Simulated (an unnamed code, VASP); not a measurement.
## One calculation of InSe, two programs

Contents of INCAR:

```
SYSTEM = InSe
PREC = Accurate ; ENCUT = 520
EDIFF = 1E-7 ; ISMEAR = 0
SIGMA = 0.05 ; LREAL = .FALSE.
LASPH = .TRUE. ; NELM = 100
ALGO = Normal ; ISIF = 2
LWAVE = .FALSE. ; LCHARG = .FALSE.
GGA = PE ; NBANDS = 48
KPAR = 8
```

File KPOINTS:

```
regular mesh
0
G
  8 8 8
  0 0 0
```

File POSCAR:

```
InSe
1.0
    0.0000000000     -4.1247581500      0.0000000000
   -5.7418854069     -2.0623790750      0.1306417556
   -2.4171919175     -2.0623790750    -10.7900958884
In Se
4 4
Direct
    0.8879009541      0.7508497943      0.4733482975
    0.8879009541      0.2508497943      0.9733482975
    0.1120990459      0.7491502057      0.0266517025
    0.1120990459      0.2491502057      0.5266517025
    0.6663292611      0.5149445862      0.1523968916
    0.6663292611      0.0149445862      0.6523968916
    0.3336707389      0.9850554138      0.3476031083
    0.3336707389      0.4850554139      0.8476031084
```

Input for the unnamed code:

```yaml
crystal:
  lattice:
    - [0.0, -4.1247581562, 0.0]
    - [-5.7418854621, -2.0623790781, 0.1306417702]
    - [-2.4171919109, -2.0623790781, -10.7900960326]
  atoms:
    - { symbol: In, position: [0.8879009548, 0.7508497921, 0.4733482983] }
    - { symbol: In, position: [0.8879009548, 0.2508497921, 0.9733482983] }
    - { symbol: In, position: [0.1120990452, 0.7491502079, 0.0266517017] }
    - { symbol: In, position: [0.1120990452, 0.2491502079, 0.5266517017] }
    - { symbol: Se, position: [0.6663292621, 0.5149445894, 0.1523968864] }
    - { symbol: Se, position: [0.6663292621, 0.0149445894, 0.6523968864] }
    - { symbol: Se, position: [0.3336707379, 0.9850554106, 0.3476031136] }
    - { symbol: Se, position: [0.3336707379, 0.4850554106, 0.8476031136] }
basis:
  ecutwfc: 420
kpoints:
  mp_grid: { grid: [8, 8, 8] }
hamiltonian:
  xc: pbe
  pseudopotentials: { kind: paw, paw: { folder: soft_1 } }
scf:
  occupations: { method: gaussian, width: 0.05 }
output:
  forces: true
  stress: true
  eigenvalues: true
```

Alike in both runs: task single point; functional PBE; k mesh 8 × 8 × 8; occupations gaussian, width 0.05 eV; no spin polarisation.

```csv
,VASP,unnamed code
version,VASP 6.6.1,unnamed code
potentials or method,"VASP PAW PBE potentials, release 64 (In_d, Se)","scalar-relativistic, plane waves, PAW"
plane-wave cutoff (eV),520,420
valence electrons in the cell,76,116
```

|  | VASP | unnamed code | unnamed code less VASP |
| --- | --- | --- | --- |
| gap on the k mesh at the Fermi level (eV) | 1.07 | 1.07 | +0.007 |
| least direct gap on the mesh (eV) | 1.20 | 1.20 | +0.006 |
| pressure (GPa) | 0.0 | 0.0 | -0.03 |
| rms of the force components (eV/Å) | 0.007 | 0.001 | -0.0066 |

Atom by atom the forces differ by 0.008 eV/Å (rms over components). With one functional, cell and mesh, what is left measures potentials, basis and numerics. VASP's potentials hold 76 valence electrons a cell and the unnamed code's 116, so a difference there can come from the potentials and not from the codes.

How long it took:

- unnamed code: 16 s of wall time on 4 threads of an Intel Xeon 6975P-C (Granite Rapids), started by `dft run input.yaml --threads 4 --pin off --max-ram 8192MiB --backend cpu --events-out ev --progress --plain --runs-dir out`.

Each run was timed once on a host shared with other jobs, which can slow it. A time includes anything else that the run computed. The unnamed code was a development build. These times show the scale of the cost.
